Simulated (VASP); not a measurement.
# Hf5Cl2 (P4/mmm) in VASP: notebook

Hf5Cl2 is run at these levels: PBE; tasks: single point.

All numbers are computed with VASP 6.6.1; they aren't measurements. Logs are shortened: lines on timing, memory, paths and dates and some standing lists are left out, and cuts for length are marked.

**1. The cell of the first run**

The structure is tetragonal, space group P4/mmm (No. 123). Conventional cell: a = 7.217 Å, b = 7.217 Å, c = 3.093 Å, α = 90.00°, β = 90.00°, γ = 90.00°. Within 3.4 Å of Hf (site symmetry m2m) lie 2 Cl at 2.58 Å and 5 Hf at 2.93 to 3.09 Å. Within 3.9 Å of Hf (site symmetry 4/mmm) lie 6 Hf at 2.93 to 3.09 Å and 4 Cl at 3.61 Å. Within 3.4 Å of Cl (site symmetry mmm) lie 4 Hf at 2.58 Å and 2 Cl at 3.09 Å.

The cell was generated, and may not be a known phase.

**2. Single point, PBE**

The input, INCAR:

```
  ALGO = Normal
  EDIFF = 1E-6
  ENCUT = 500
  GGA = PE
  GGA_COMPAT = F
  ISIF = 2
  ISMEAR = 0
  LASPH = T
  LCHARG = F
  LREAL = F
  LWAVE = F
  NBANDS = 41
  NELM = 120
  PREC = Accurate
  SIGMA = 0.2
```

The input, KPOINTS:

```
k-points
0
Gamma
  3 3 4
```

The input, POSCAR:

```
Hf5Cl2
1.0
    7.2171189043      0.0000000000      0.0000000000
    0.0000000000      7.2171189043      0.0000000000
    0.0000000000      0.0000000000      3.0934073547
Hf Cl
5 2
Direct
    0.2871742230      0.2871742230      0.0000000000
    0.7128257770      0.7128257770      0.0000000000
    0.7128257770      0.2871742230      0.0000000000
    0.2871742230      0.7128257770      0.0000000000
    0.0000000000      0.0000000000      0.0000000000
    0.0000000000      0.5000000000      0.0000000000
    0.5000000000      0.0000000000      0.0000000000
```

Potentials or basis: VASP PAW PBE potentials, release 64 (Hf_pv, Cl).

The run is started by

```
$ cat potpaw_PBE.64/Hf_pv/POTCAR potpaw_PBE.64/Cl/POTCAR > POTCAR
$ mpirun -np 1 vasp_std > vasp.out
```

OUTCAR:

```text
EDIFF = 1E-6
   ENCUT = 500
   GGA = PE
   ISIF = 2
   ISMEAR = 0
   LASPH = T
   LREAL = F
   NELM = 120
   PREC = Accurate

 ion  position               nearest neighbor table
   1  0.287  0.287  0.000-   6 2.58   7 2.58   5 2.93   4 3.07   3 3.07
   2  0.713  0.713  0.000-   6 2.58   7 2.58   5 2.93   4 3.07   3 3.07
   3  0.713  0.287  0.000-   6 2.58   7 2.58   5 2.93   2 3.07   1 3.07
   4  0.287  0.713  0.000-   6 2.58   7 2.58   5 2.93   2 3.07   1 3.07
   5  0.000  0.000  0.000-   1 2.93   2 2.93   3 2.93   4 2.93
   6  0.000  0.500  0.000-   1 2.58   2 2.58   3 2.58   4 2.58
   7  0.500  0.000  0.000-   1 2.58   2 2.58   3 2.58   4 2.58

  LATTYP: Found a simple tetragonal cell.
 ALAT       =     7.2171189043
 C/A-ratio  =     0.4286208106

  Lattice vectors:

 A1 = (   7.2171189043,   0.0000000000,   0.0000000000)
 A2 = (   0.0000000000,   7.2171189043,   0.0000000000)
 A3 = (   0.0000000000,   0.0000000000,   3.0934073547)

Analysis of symmetry for initial positions (statically):
=====================================================================
 Subroutine PRICEL returns:
 Original cell was already a primitive cell.

 Routine SETGRP: Setting up the symmetry group for a
 simple tetragonal supercell.

 Subroutine GETGRP returns: Found 16 space group operations
 (whereof 16 operations were pure point group operations)
 out of a pool of 16 trial point group operations.

The static configuration has the point symmetry D_4h.

Analysis of symmetry for dynamics (positions and initial velocities):
=====================================================================
 Subroutine PRICEL returns:
 Original cell was already a primitive cell.

 Routine SETGRP: Setting up the symmetry group for a
 simple tetragonal supercell.

 Subroutine GETGRP returns: Found 16 space group operations
 (whereof 16 operations were pure point group operations)
 out of a pool of 16 trial point group operations.

The dynamic configuration has the point symmetry D_4h.

 Subroutine INISYM returns: Found 16 space group operations
 (whereof 16 operations are pure point group operations),
 and found     1 'primitive' translations

----------------------------------------------------------------------------------------

                                     Primitive cell

[... 86 lines left out ...]
   EDIFFG = 0.1E-04   stopping-criterion for IOM
   NSW    =      0    number of steps for IOM
   IBRION =     -1    ionic relax: 0-MD 1-quasi-New 2-CG
   NFREE  =      0    steps in history (QN), initial steepest desc. (CG)
   ISIF   =      2    stress and relaxation
   ISYM   =      2    0-nonsym 1-usesym 2-fastsym
   POTIM  = 0.5000    time-step for ionic-motion
   TEBEG  =    0.0;   TEEND  =   0.0 temperature during run
   PSTRESS=    0.0 pullay stress
   NELECT =      64.0000    total number of electrons
   NUPDOWN=      -1.0000    fix difference up-down
   EMIN   =  10.00;   EMAX   =-10.00  energy-range for DOS
   EFERMI =   0.00;   METHOD = LEGACY
   ISMEAR =     0;   SIGMA  =   0.20  broadening in eV -4-tet -1-fermi 0-gaus
   EFERMI_NEDOS =   21; number of points for ismear=-14 and -15
   IALGO  =     38    algorithm
   IMIX   =      4    mixing-type and parameters
     AMIX     =   0.40;   BMIX     =  1.00
     AMIX_MAG =   1.60;   BMIX_MAG =  1.00
  volume/ion in A,a.u.               =      23.02       155.33
  Fermi-wavevector in a.u.,A,eV,Ry     =   1.203409  2.274113 19.703861  1.448193
  Thomas-Fermi vector in A             =   2.339163
   LORBIT       =      0    0 simple, 1 ext, 2 COOP (PROOUT), +10 PAW based schemes
   GGA     = PE    functional components
   LHFCALC =     F    Hartree Fock is set to
   AEXX    =    0.0000 exact exchange contribution
   IVDW    =     0    specifies the selected vdW correction
   LEPSILON=     F    determine dielectric tensor
   LRPA    =     F    only Hartree local field effects (RPA)
 non-spin polarized calculation
 Gauss-broadening in eV      SIGMA  =   0.20
  energy-cutoff  :      500.00
  volume of cell :      161.13
 maximum number of plane-waves:      4115
 NGX is ok and might be reduce to    54

 number of electron      64.0000004 magnetization

 Free energy of the ion-electron system (eV)
  ---------------------------------------------------
  ext. energy  EPLUGINS =         0.00000000
  ---------------------------------------------------
  free energy    TOTEN  =       -50.69863698 eV

  energy without entropy =      -50.57065447  energy(sigma->0) =      -50.63464573

 E-fermi :   4.8762     XC(G=0): -10.5617

 val. band max:        4.8586952161   @ k =   0.3333   0.3333   0.0000
 cond. band min:       4.9052867420   @ k =   0.3333   0.3333   0.2500
 fundamental gap:      0.0465915259
 Fermi energy:         4.8762496779

 k-point     1 :       0.0000    0.0000    0.0000
  band No.  band energies     occupation
      1     -26.6926      2.00000
      2     -26.5425      2.00000
      3     -26.5425      2.00000
      4     -26.2992      2.00000
      5     -26.2781      2.00000
      6     -26.1830      2.00000
[... 385 lines left out ...]
     40       6.6956      0.00000
     41       7.5198      0.00000

------------------------ aborting loop because EDIFF is reached ----------------------------------------

  FORCE on cell =-STRESS in cart. coord.  units (eV):
  Direction    XX          YY          ZZ          XY          YZ          ZX
  --------------------------------------------------------------------------------------
  -------------------------------------------------------------------------------------
  Total       -0.5678263     -0.5678263     -0.2824186      0.0000000     -0.0000000     -0.0000000
  in kB       -5.6462651     -5.6462651     -2.8082716      0.0000000     -0.0000000     -0.0000000
  external PRESSURE =      -4.7002672 kB  Pullay stress =       0.0000000 kB

 VOLUME and BASIS-vectors are now :
 -----------------------------------------------------------------------------
  energy-cutoff  :      500.00
  volume of cell :      161.13
      direct lattice vectors                 reciprocal lattice vectors
     7.217118904  0.000000000  0.000000000     0.138559446  0.000000000  0.000000000
     0.000000000  7.217118904  0.000000000     0.000000000  0.138559446  0.000000000
     0.000000000  0.000000000  3.093407355     0.000000000  0.000000000  0.323268126

 POSITION                                       TOTAL-FORCE (eV/Angst)
 -----------------------------------------------------------------------------------
      2.07257      2.07257      0.00000         0.030650      0.030650      0.000000
      5.14455      5.14455      0.00000        -0.030650     -0.030650     -0.000000
      5.14455      2.07257      0.00000        -0.030650      0.030650      0.000000
      2.07257      5.14455      0.00000         0.030650     -0.030650     -0.000000
      0.00000      0.00000      0.00000        -0.000000     -0.000000      0.000000
      0.00000      3.60856      0.00000        -0.000000     -0.000000      0.000000
      3.60856      0.00000      0.00000        -0.000000     -0.000000      0.000000
 -----------------------------------------------------------------------------------
    total drift:                                0.000000      0.000000      0.000000

  FREE ENERGIE OF THE ION-ELECTRON SYSTEM (eV)
  ---------------------------------------------------
  free  energy   TOTEN  =       -50.6986369840 eV

  energy  without entropy=      -50.5706544673  energy(sigma->0) =      -50.63464573
```

Run time: 81 s. Hardware: 1 thread of Intel Xeon 8481C, shared host; peak memory 0.26 GiB.

Results:

| Property | Result |
| --- | --- |
| Free energy | -50.6986 eV |
| Pressure | -0.5 GPa |
| Largest force | 0.043 eV/Å |
| Band gap on the k mesh | zero (bands 32 and 33 overlap by 0.55 eV) |

Forces in eV/Å, atoms in the order of the input:
```
Hf   0.031  0.031  0.000
Hf  -0.031 -0.031  0.000
Hf  -0.031  0.031  0.000
Hf   0.031 -0.031  0.000
Hf   0.000  0.000  0.000
Cl   0.000  0.000  0.000
Cl   0.000  0.000  0.000
```

Caveat: the k points lie up to 0.51 Å⁻¹ apart, too coarse for converged energies and pressures of a metal; spin-orbit coupling is left out, which moves the levels of the heavy elements.

**3. Single point, PBE**

This run uses another cell than the first one, of 30.49 Å³/atom.

The input, INCAR:

```
SYSTEM = Hf5Cl2
  PREC = Accurate
  ENCUT = 500
  EDIFF = 1E-6
  ISMEAR = 0
  SIGMA = 0.2
  LREAL = .FALSE.
  LASPH = .TRUE.
  NELM = 120
  ALGO = Normal
  ISIF = 2
  LWAVE = .FALSE.
  LCHARG = .FALSE.
  GGA = PE
  NBANDS = 41
  GGA_COMPAT = .FALSE.
```

The input, KPOINTS:

```
regular mesh
0
G
  3 3 3
  0 0 0
```

The input, POSCAR:

```
Hf5Cl2
1.0
    6.8140813430      0.0000000000      0.0000000000
    0.0000000000      6.8140813430      0.0000000000
    0.0000000000      0.0000000000      4.5968492475
Hf Cl
5 2
Direct
    0.2559656942      0.2559656942      0.5000000000
    0.7440343058      0.7440343058      0.5000000000
    0.2559656942      0.7440343058      0.5000000000
    0.7440343058      0.2559656942      0.5000000000
    0.5000000000      0.5000000000      0.0000000000
    0.5000000000      0.5000000000      0.5000000000
    0.0000000000      0.0000000000      0.5000000000
```

Potentials or basis: VASP PAW PBE potentials, release 64 (Hf_pv, Cl).

The run is started by

```
$ cat potpaw_PBE.64/Hf_pv/POTCAR potpaw_PBE.64/Cl/POTCAR > POTCAR
$ mpirun -np 1 vasp_std > vasp.out
```

Wall time 99 s (1 thread of AMD EPYC (Zen 3), shared host); peak memory 0.26 GiB.

It converged, with:

```
Free energy            : -46.5306 eV
Pressure               : -0.3 GPa
Largest force          : 0.008 eV/Å
Band gap on the k mesh : zero (bands 32 and 33 overlap by 0.09 eV)
```

Forces on the atoms (eV/Å):
```
Hf   0.006  0.006  0.000
Hf  -0.006 -0.006  0.000
Hf   0.006 -0.006  0.000
Hf  -0.006  0.006  0.000
Hf   0.000  0.000  0.000
Cl   0.000  0.000  0.000
Cl   0.000  0.000  0.000
```

Stress tensor (GPa, compression positive):
```
-0.34  0.00  0.00
 0.00 -0.34  0.00
 0.00  0.00 -0.17
```

Levels at points of the mesh, in eV from the Fermi level:
| k point | band 29 | band 30 | band 31 | band 32 | band 33 | band 34 | band 35 | band 36 |
| --- | --- | --- | --- | --- | --- | --- | --- | --- |
| (0.00, 0.00, 0.00) | -1.12 | -1.12 | -0.81 | -0.51 | 0.32 | 0.50 | 0.50 | 0.81 |

Caveat: the k points lie up to 0.46 Å⁻¹ apart; spin-orbit coupling is left out, which moves the levels of the heavy elements.

The gap in the log of VASP goes by the Fermi energy; the results here count the filled bands.